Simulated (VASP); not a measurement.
Mg:

```
Mg
1.0
     2.63554    0.00000    0.00000
    -1.31777    2.28244    0.00000
     0.00000    0.00000    4.30425
Mg
2
Direct
  0.33333 0.66667 0.25000
  0.66667 0.33333 0.75000
```

- Program: VASP 6.6.1
- Task: relaxation of cell and atoms
- Functional: PBEsol
- Potentials or basis: VASP PAW PBE potentials, release 64 (Mg)
- Cutoff: 600 eV
- k mesh: 12 × 12 × 6
- Occupations: gaussian, width 0.1 eV
- Spin: no spin polarisation

At the start: pressure 61.6 GPa; volume 12.95 Å³/atom.

Q: How do energy, volume and symmetry change on relaxing?

A: Over 7 steps the energy falls by 1164.4 meV/atom and the volume is 22.33 Å³/atom (+72.5 %); space group P6_3/mmc (No. 194, to 0.1 Å) before and after.

Step by step:
```
step  energy change (eV)  largest force (eV/Å)  pressure (GPa)  volume (Å³)
   1              0.0000                0.0000           61.62        25.89
   2             -2.2856                0.0000           -2.90        49.39
   3             -2.3243                0.0000            1.12        43.73
   4             -2.3285                0.0000           -0.12        45.13
   5             -2.3283                0.0000            0.26        44.68
   6             -2.3286                0.0000            0.26        44.67
   7             -2.3288                0.0000            0.27        44.67
```

Final structure:
```
Mg
1.0
     3.18076    0.00000    0.00000
    -1.59038    2.75462    0.00000
     0.00000    0.00000    5.09801
Mg
2
Direct
  0.33333 0.66667 0.25000
  0.66667 0.33333 0.75000
```

Caveat: the volume moved by over 15 % at a fixed basis, so the end points are rough; the PAW data sets were made with another functional, which shifts forces and pressure a little.

The PBEsol cell relaxation behind this (2 atoms in its input) took 41 s of wall time on one MPI rank of Intel Xeon 8481C. Command: `mpirun -np 1 vasp_std > vasp.out`. The host was shared with other jobs, which can slow a run.
